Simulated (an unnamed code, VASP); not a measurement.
**Two plane-wave programs on CuRu2**

INCAR

```
SYSTEM = CuRu2
PREC = Accurate
ENCUT = 600
EDIFF = 1E-6
ISMEAR = 0
SIGMA = 0.1
LREAL = .FALSE.
LASPH = .TRUE.
NELM = 80
ALGO = Fast
ISIF = 3
LWAVE = .FALSE.
LCHARG = .FALSE.
GGA = PE
IBRION = 2
NSW = 100
EDIFFG = -0.01
```

Contents of KPOINTS:

```
regular mesh
0
G
  12 12 18
  0 0 0
```

File POSCAR:

```
CuRu2
1.0
    4.2896909380      0.0000000000      0.0000000000
   -2.1448454690      3.7149813267      0.0000000000
    0.0000000000      0.0000000000      2.5910598723
Cu Ru
1 2
Direct
    0.0000000000      0.0000000000      0.0000000000
    0.3333333333      0.6666666667      0.5000000000
    0.6666666667      0.3333333333      0.5000000000
```

Input for the unnamed code:

```yaml
crystal:
  lattice:
    - [4.289690938, 0.0, 0.0]
    - [-2.144845469, 3.7149813267, 0.0]
    - [0.0, 0.0, 2.5910598723]
  atoms:
    - { symbol: Cu, position: [0.0, 0.0, 0.0] }
    - { symbol: Ru, position: [0.3333333333, 0.6666666667, 0.5] }
    - { symbol: Ru, position: [0.6666666667, 0.3333333333, 0.5] }
basis:
  ecutwfc: 420
kpoints:
  mp_grid: { grid: [12, 12, 18] }
hamiltonian:
  xc: pbe
scf:
  occupations: { method: gaussian, width: 0.1 }
output:
  forces: true
  stress: true
  eigenvalues: true
relax:
  adjacent_minimum: "off"
  f_tol: 0.01
  max_steps: 80
  cell: { stress_tol: 0.05 }
```

Alike in both runs: task relaxation of cell and atoms; functional PBE; k mesh 12 × 12 × 18; occupations gaussian, width 0.1 eV; no spin polarisation.

|  | VASP | unnamed code |
| --- | --- | --- |
| version | VASP 6.6.1 | unnamed code |
| potentials or method | VASP PAW PBE potentials, release 64 (Cu, Ru_pv) | scalar-relativistic, plane waves, PAW |
| plane-wave cutoff (eV) | 600 | 420 |
| valence electrons in the cell | 39 | 51 |

The unnamed code gave:

| Item | Value |
| --- | --- |
| gap on the k mesh at the Fermi level, each at its own relaxed structure (eV) | none |
| relaxed volume (Å³/atom) | 13.77 |
| relaxed length of the cell vector where the two differ most in proportion (Å) | 4.296 |

Problem. Estimate VASP's values.

Solution. gap on the k mesh at the Fermi level, each at its own relaxed structure (eV): none; relaxed volume (Å³/atom): 13.79; relaxed length of the cell vector where the two differ most in proportion (Å): 4.299.

A gap of «none» marks a metal or a gap that the smearing closes. VASP's potentials hold 39 valence electrons a cell and the unnamed code's 51, so a difference there can come from the potentials and not from the codes.

Cost of the runs:

|  | unnamed code | VASP |
| --- | --- | --- |
| wall time | 51 s | not given |
| run on | 1 thread | 1 core |
| processor | AMD EPYC 7R43 (Zen 3) | AMD EPYC 9R45 (Zen 5) |
| launch command | `dft run input.yaml --threads 1 --pin off --max-ram 2560MiB --backend cpu --events-out ev --progress --plain --runs-dir out` | `mpirun -np 1 vasp_std > vasp.out` |

Each time is that of a single run on a host shared with other jobs, which can slow it. The unnamed code's time covers its whole relaxation, of 5 steps. The unnamed code was a development build. These times show the scale of the cost.
